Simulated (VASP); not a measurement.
# AlN (P6_3mc) in VASP: a series of runs

AlN is run at these levels: PBE; tasks: single point, relaxation of cell and atoms.

All numbers are computed with VASP 6.6.1; they aren't measurements. Logs are shortened: lines on timing, memory, paths and dates and some standing lists are left out, and cuts for length are marked.

## Step 1: The cell of the first run

Symmetry: P6_3mc, No. 186, hexagonal system. The conventional cell has a = 3.040 Å, b = 3.040 Å, c = 4.837 Å, α = 90.00°, β = 90.00°, γ = 120.00°. Within 2.4 Å of Al (site symmetry 3m) lie 4 N at 1.84 to 1.86 Å. N (site symmetry 3m) has 4 Al at 1.84 to 1.86 Å within 2.4 Å.

## Step 2: Single point, PBE (9.68 Å³/atom)

Input file INCAR:

```
SYSTEM = AlN
  PREC = Accurate
  ENCUT = 600
  EDIFF = 1E-6
  ISMEAR = 0
  SIGMA = 0.02
  LREAL = .FALSE.
  LASPH = .TRUE.
  NELM = 120
  ALGO = Normal
  ISIF = 2
  LWAVE = .FALSE.
  LCHARG = .FALSE.
  GGA = PE
  NBANDS = 16
  GGA_COMPAT = .FALSE.
```

Input file KPOINTS:

```
Automatic mesh
0
G
  9 9 6
  0 0 0
```

Input file POSCAR:

```
AlN
1.0
    3.0404334739      0.0000000000      0.0000000000
   -1.5202167370      2.6330926269      0.0000000000
    0.0000000000      0.0000000000      4.8373042028
Al N
2 2
Direct
    0.3333333333      0.6666666667     -0.0018154186
    0.6666666667      0.3333333333      0.4981845814
    0.3333333333      0.6666666667      0.3818154186
    0.6666666667      0.3333333333      0.8818154186
```

Potentials or basis: VASP PAW PBE potentials, release 64 (Al, N).

The run is started by

```bash
$ cat potpaw_PBE.64/Al/POTCAR potpaw_PBE.64/N/POTCAR > POTCAR
$ mpirun -np 1 vasp_std > vasp.out
```

OUTCAR:

```text
SYSTEM = AlN
   PREC = Accurate
   ENCUT = 600
   EDIFF = 1E-6
   ISMEAR = 0
   LREAL = .FALSE.
   LASPH = .TRUE.
   NELM = 120
   ISIF = 2
   GGA = PE

 ion  position               nearest neighbor table
   1  0.333  0.667  0.998-   4 1.84   4 1.84   4 1.84   3 1.86   2 2.99   2 2.99   2 2.99   2 2.99
                             2 2.99   2 2.99
   2  0.667  0.333  0.498-   3 1.84   3 1.84   3 1.84   4 1.86   1 2.99   1 2.99   1 2.99   1 2.99
                             1 2.99   1 2.99
   3  0.333  0.667  0.382-   2 1.84   2 1.84   2 1.84   1 1.86
   4  0.667  0.333  0.882-   1 1.84   1 1.84   1 1.84   2 1.86

  LATTYP: Found a hexagonal cell.
 ALAT       =     3.0404334739
 C/A-ratio  =     1.5909916281

  Lattice vectors:

 A1 = (   3.0404334739,   0.0000000000,   0.0000000000)
 A2 = (  -1.5202167370,   2.6330926269,   0.0000000000)
 A3 = (   0.0000000000,   0.0000000000,   4.8373042028)

Analysis of symmetry for initial positions (statically):
=====================================================================
 Subroutine PRICEL returns:
 Original cell was already a primitive cell.

 Routine SETGRP: Setting up the symmetry group for a
 hexagonal supercell.

 Subroutine GETGRP returns: Found 12 space group operations
 (whereof  6 operations were pure point group operations)
 out of a pool of 24 trial point group operations.

The static configuration has the point symmetry C_3v.
 The point group associated with its full space group is C_6v.

Analysis of symmetry for dynamics (positions and initial velocities):
=====================================================================
 Subroutine PRICEL returns:
 Original cell was already a primitive cell.

 Routine SETGRP: Setting up the symmetry group for a
 hexagonal supercell.

 Subroutine GETGRP returns: Found 12 space group operations
 (whereof  6 operations were pure point group operations)
 out of a pool of 24 trial point group operations.

The dynamic configuration has the point symmetry C_3v.
 The point group associated with its full space group is C_6v.

 Subroutine INISYM returns: Found 12 space group operations
 (whereof  6 operations are pure point group operations),
 and found     1 'primitive' translations

----------------------------------------------------------------------------------------

                                     Primitive cell

  volume of cell :      38.7262

  direct lattice vectors                    reciprocal lattice vectors
     3.040433474  0.000000000  0.000000000     0.328900470  0.189890775  0.000000000
    -1.520216737  2.633092627  0.000000000     0.000000000  0.379781550  0.000000000
     0.000000000  0.000000000  4.837304203     0.000000000  0.000000000  0.206726713

  length of vectors
     3.040433474  3.040433474  4.837304203     0.379781550  0.379781550  0.206726713

  position of ions in fractional coordinates (direct lattice)
     0.333333333  0.666666667  0.998184581
     0.666666667  0.333333333  0.498184581
     0.333333333  0.666666667  0.381815419
     0.666666667  0.333333333  0.881815419

  ion indices of the primitive-cell ions
   primitive index   ion index
                 1           1
                 2           2
                 3           3
                 4           4

----------------------------------------------------------------------------------------

 KPOINTS: Automatic mesh

Automatic generation of k-mesh.
 Grid dimensions read from file:
 generate k-points for:    9    9    6

 Generating k-lattice:

  Cartesian coordinates                     Fractional coordinates (reciprocal lattice)
     0.036544497  0.021098975  0.000000000     0.111111111  0.000000000  0.000000000
     0.000000000  0.042197950  0.000000000     0.000000000  0.111111111  0.000000000
     0.000000000  0.000000000  0.034454452     0.000000000  0.000000000  0.166666667

  Length of vectors
     0.042197950  0.042197950  0.034454452

  Shift w.r.t. Gamma in fractional coordinates (k-lattice)
     0.000000000  0.000000000  0.000000000

 Subroutine IBZKPT returns following result:
 ===========================================

 Found     48 irreducible k-points:

 Following reciprocal coordinates:
            Coordinates               Weight
  0.000000  0.000000  0.000000      1.000000
  0.111111  0.000000  0.000000      6.000000
  0.222222  0.000000  0.000000      6.000000
  0.333333  0.000000  0.000000      6.000000
  0.444444  0.000000  0.000000      6.000000
  0.111111  0.111111  0.000000      6.000000
[... 16 lines left out ...]
  0.333333  0.222222  0.166667     24.000000
  0.333333  0.333333  0.166667      4.000000
 [... further k-points ...]
   k-points           NKPTS =     48   k-points in BZ     NKDIM =     48   number of bands    NBANDS=     16
   number of dos      NEDOS =    301   number of ions     NIONS =      4
   total plane-waves  NPLWV =  23040
   dimension x,y,z NGX =    24 NGY =   24 NGZ =   40
   dimension x,y,z NGXF=    48 NGYF=   48 NGZF=   80
   ions per type =               2   2
   NGX,Y,Z   is equivalent  to a cutoff of  13.12, 13.12, 13.75 a.u.
   NGXF,Y,Z  is equivalent  to a cutoff of  26.25, 26.25, 27.49 a.u.
 SYSTEM =  AlN
   PREC   = accura    normal or accurate (medium, high low for compatibility)
   ISTART =      0    job   : 0-new  1-cont  2-samecut
   ICHARG =      2    charge: 1-file 2-atom 10-const
   ISPIN  =      1    spin polarized calculation?
   LNONCOLLINEAR =      F non collinear calculations
   LSORBIT =      F    spin-orbit coupling
   LASPH  =      T    aspherical Exc in radial PAW
   ENCUT  =  600.0 eV  44.10 Ry    6.64 a.u.   6.07  6.07  9.66*2*pi/ulx,y,z
   NELM   =    120;   NELMIN=  2; NELMDL= -5     # of ELM steps
   EDIFF  = 0.1E-05   stopping-criterion for ELM
   LREAL  =      F    real-space projection
   EDIFFG = 0.1E-04   stopping-criterion for IOM
   NSW    =      0    number of steps for IOM
   IBRION =     -1    ionic relax: 0-MD 1-quasi-New 2-CG
   NFREE  =      0    steps in history (QN), initial steepest desc. (CG)
   ISIF   =      2    stress and relaxation
   ISYM   =      2    0-nonsym 1-usesym 2-fastsym
   POTIM  = 0.5000    time-step for ionic-motion
   TEBEG  =    0.0;   TEEND  =   0.0 temperature during run
   PSTRESS=    0.0 pullay stress
   NELECT =      16.0000    total number of electrons
   NUPDOWN=      -1.0000    fix difference up-down
   EMIN   =  10.00;   EMAX   =-10.00  energy-range for DOS
   EFERMI =   0.00;   METHOD = LEGACY
   ISMEAR =     0;   SIGMA  =   0.02  broadening in eV -4-tet -1-fermi 0-gaus
   EFERMI_NEDOS =   21; number of points for ismear=-14 and -15
   IALGO  =     38    algorithm
   IMIX   =      4    mixing-type and parameters
     AMIX     =   0.40;   BMIX     =  1.00
     AMIX_MAG =   1.60;   BMIX_MAG =  1.00
  volume/ion in A,a.u.               =       9.68        65.33
  Fermi-wavevector in a.u.,A,eV,Ry     =   1.219307  2.304157 20.227919  1.486710
  Thomas-Fermi vector in A             =   2.354564
   LORBIT       =      0    0 simple, 1 ext, 2 COOP (PROOUT), +10 PAW based schemes
   GGA     = PE    functional components
   LHFCALC =     F    Hartree Fock is set to
   AEXX    =    0.0000 exact exchange contribution
   IVDW    =     0    specifies the selected vdW correction
   LEPSILON=     F    determine dielectric tensor
   LRPA    =     F    only Hartree local field effects (RPA)
 non-spin polarized calculation
 Gauss-broadening in eV      SIGMA  =   0.02
  energy-cutoff  :      600.00
  volume of cell :       38.73
 maximum number of plane-waves:      1317
   NGX = 13   NGY = 13   NGZ = 19

 number of electron      15.9999999 magnetization

 Free energy of the ion-electron system (eV)
  ---------------------------------------------------
  ext. energy  EPLUGINS =         0.00000000
  ---------------------------------------------------
  free energy    TOTEN  =       -29.54274112 eV

  energy without entropy =      -29.54274112  energy(sigma->0) =      -29.54274112

 E-fermi :   7.0920     XC(G=0): -11.2441

 val. band max:        6.9601805135   @ k =   0.0000   0.0000   0.0000
 cond. band min:      11.8024741248   @ k =   0.0000   0.0000   0.0000
 fundamental gap:      4.8422936113
 Fermi energy:         7.0920215253

 k-point     1 :       0.0000    0.0000    0.0000
  band No.  band energies     occupation
      1      -8.7536      2.00000
      2      -6.3348      2.00000
      3       0.5878      2.00000
      4       5.9648      2.00000
      5       5.9648      2.00000
      6       6.6506      2.00000
[... 8 lines left out ...]
     15      20.7400      0.00000
     16      20.8926      0.00000

 k-point     2 :       0.1111    0.0000    0.0000
  band No.  band energies     occupation
      1      -8.5835      2.00000
      2      -6.2394      2.00000
      3       0.7846      2.00000
      4       5.2389      2.00000
      5       5.7544      2.00000
      6       5.9859      2.00000
[... 8 lines left out ...]
     15      20.5124      0.00000
     16      20.6818      0.00000

 k-point     3 :       0.2222    0.0000    0.0000
  band No.  band energies     occupation
      1      -8.0989      2.00000
      2      -6.0005      2.00000
      3       1.3568      2.00000
      4       3.6775      2.00000
      5       4.7046      2.00000
      6       5.3267      2.00000
[... 8 lines left out ...]
     15      19.8970      0.00000
     16      20.3582      0.00000

 k-point     4 :       0.3333    0.0000    0.0000
  band No.  band energies     occupation
      1      -7.3940      2.00000
      2      -5.7725      2.00000
      3       2.1626      2.00000
      4       2.2479      2.00000
      5       3.4707      2.00000
      6       4.9315      2.00000
[... 8 lines left out ...]
     15      19.8691      0.00000
     16      22.0227      0.00000
[... 324 lines left out ...]
 k-point    22 :       0.2222    0.2222    0.1667
  band No.  band energies     occupation
      1      -6.9413      2.00000
      2      -5.7946      2.00000
      3       2.0791      2.00000
      4       2.3204      2.00000
      5       3.6834      2.00000
      6       4.1208      2.00000
[... 8 lines left out ...]
     15      19.9372      0.00000
     16      22.6985      0.00000

 k-point    23 :       0.3333    0.2222    0.1667
  band No.  band energies     occupation
      1      -6.3564      2.00000
      2      -5.7923      2.00000
      3       1.6178      2.00000
      4       2.3918      2.00000
      5       3.2195      2.00000
      6       4.3107      2.00000
[... 8 lines left out ...]
     15      20.2791      0.00000
     16      22.6581      0.00000

 k-point    24 :       0.3333    0.3333    0.1667
  band No.  band energies     occupation
      1      -5.9691      2.00000
      2      -5.9691      2.00000
      3       1.8533      2.00000
      4       2.5741      2.00000
      5       2.5741      2.00000
      6       4.0309      2.00000
[... 8 lines left out ...]
     15      20.4323      0.00000
     16      23.0187      0.00000

 [... further k-points ...]

------------------------ aborting loop because EDIFF is reached ----------------------------------------

  FORCE on cell =-STRESS in cart. coord.  units (eV):
  Direction    XX          YY          ZZ          XY          YZ          ZX
  --------------------------------------------------------------------------------------
  -------------------------------------------------------------------------------------
  Total        5.2133334      5.2133334      5.2538009     -0.0000000     -0.0000000      0.0000000
  in kB      215.6855433    215.6855433    217.3597611     -0.0000000     -0.0000000      0.0000000
  external PRESSURE =     216.2436159 kB  Pullay stress =       0.0000000 kB

 VOLUME and BASIS-vectors are now :
 -----------------------------------------------------------------------------
  energy-cutoff  :      600.00
  volume of cell :       38.73
      direct lattice vectors                 reciprocal lattice vectors
     3.040433474  0.000000000  0.000000000     0.328900470  0.189890775  0.000000000
    -1.520216737  2.633092627  0.000000000     0.000000000  0.379781550  0.000000000
     0.000000000  0.000000000  4.837304203     0.000000000  0.000000000  0.206726713

 POSITION                                       TOTAL-FORCE (eV/Angst)
 -----------------------------------------------------------------------------------
     -0.00000      1.75540      4.82852         0.000000     -0.000000     -0.010148
      1.52022      0.87770      2.40987        -0.000000     -0.000000     -0.010148
     -0.00000      1.75540      1.84696        -0.000000      0.000000      0.010148
      1.52022      0.87770      4.26561         0.000000     -0.000000      0.010148
 -----------------------------------------------------------------------------------
    total drift:                                0.000000      0.000000     -0.000089

  FREE ENERGIE OF THE ION-ELECTRON SYSTEM (eV)
  ---------------------------------------------------
  free  energy   TOTEN  =       -29.5427411164 eV

  energy  without entropy=      -29.5427411164  energy(sigma->0) =      -29.54274112
```

It took 14 s on 1 thread of Intel Xeon 8481C, shared host; peak memory 0.17 GiB.

What came out:

- Free energy: -29.5427 eV
- Pressure: 21.6 GPa
- Largest force: 0.010 eV/Å
- Band gap on the k mesh: 4.84 eV

Forces in eV/Å, atoms in the order of the input:
```
Al   0.000  0.000 -0.010
Al   0.000  0.000 -0.010
N    0.000  0.000  0.010
N    0.000  0.000  0.010
```

Caveat: the cell stands under pressure. A k mesh can miss the band edges.

## Step 3: Relaxation of cell and atoms, PBE

This run uses another cell than the first one, of 10.77 Å³/atom.

Input file INCAR:

```
SYSTEM = AlN
PREC = Accurate ; ENCUT = 600
EDIFF = 1E-7 ; ISMEAR = 0
SIGMA = 0.02 ; LREAL = .False.
LASPH = .True. ; NELM = 120
ALGO = Normal ; ISIF = 3
LWAVE = .False. ; LCHARG = .False.
GGA = PE ; IBRION = 2
NSW = 50 ; EDIFFG = -0.003
GGA_COMPAT = .False. ; NELMIN = 4
```

Input file KPOINTS:

```
Automatic mesh
0
Gamma
  9 9 6
  0 0 0
```

Input file POSCAR:

```
AlN
1.0
    3.1427539548      0.0000000000      0.0000000000
   -1.5713769774      2.7217047627      0.0000000000
    0.0000000000      0.0000000000      5.0380499909
Al N
2 2
Direct
    0.3333333333      0.6666666667     -0.0007712990
    0.6666666667      0.3333333333      0.4992287010
    0.3333333333      0.6666666667      0.3807712990
    0.6666666667      0.3333333333      0.8807712990
```

Potentials or basis: VASP PAW PBE potentials, release 64 (Al, N).

The run is started by

```bash
$ cat potpaw_PBE.64/Al/POTCAR potpaw_PBE.64/N/POTCAR > POTCAR
$ mpirun -np 1 vasp_std > vasp.out
```

Run time: 2.7 min. Hardware: 1 thread of Intel Xeon 8481C, shared host; peak memory 0.19 GiB.

Results (log left out):

```yaml
Free_energy: -29.7843 eV
Relaxed_volume: 10.62 Å³/atom
Relaxed_cell: a = 3.128 Å, b = 3.128 Å, c = 5.015 Å, α = 90.00°, β = 90.00°, γ = 120.00°
Space_group_after_relaxing_to_0.1_Å: P6_3mc (No. 186)
Energy_gained_by_relaxing: 1.3 meV/atom
Ionic_steps: 7
Pressure_after_relaxing: 0.0 GPa
Band_gap_on_the_k_mesh: 4.06 eV
```

The path:
```
step  energy change (eV)  largest force (eV/Å)  pressure (GPa)  volume (Å³)
   1              0.0000                0.0049           -2.65        43.09
   2             -0.0014                0.0022            2.37        41.99
   3             -0.0051                0.0010            0.00        42.49
   4             -0.0051                0.0011           -0.05        42.51
   5             -0.0051                0.0025           -0.05        42.50
   6             -0.0051                0.0016           -0.05        42.50
   7             -0.0051                0.0009           -0.01        42.49
```

Final structure:
```
Al N
1.0
     3.12794    0.00000    0.00000
    -1.56397    2.70887    0.00000
     0.00000    0.00000    5.01523
Al N
2 2
Direct
  0.33333 0.66667 0.99925
  0.66667 0.33333 0.49925
  0.33333 0.66667 0.38075
  0.66667 0.33333 0.88075
```

Levels at points of the mesh, in eV from the valence-band top:
```csv
k point,band 4,band 5,band 6,band 7,band 8,band 9,band 10,band 11,band 12
"(0.00, 0.00, 0.00)",-0.84,-0.84,-0.20,-0.20,0.00,4.06,6.53,10.47,11.04
"(0.00, 0.00, 0.50)",-3.30,-0.53,-0.53,-0.53,-0.53,6.33,6.33,10.18,10.18
```
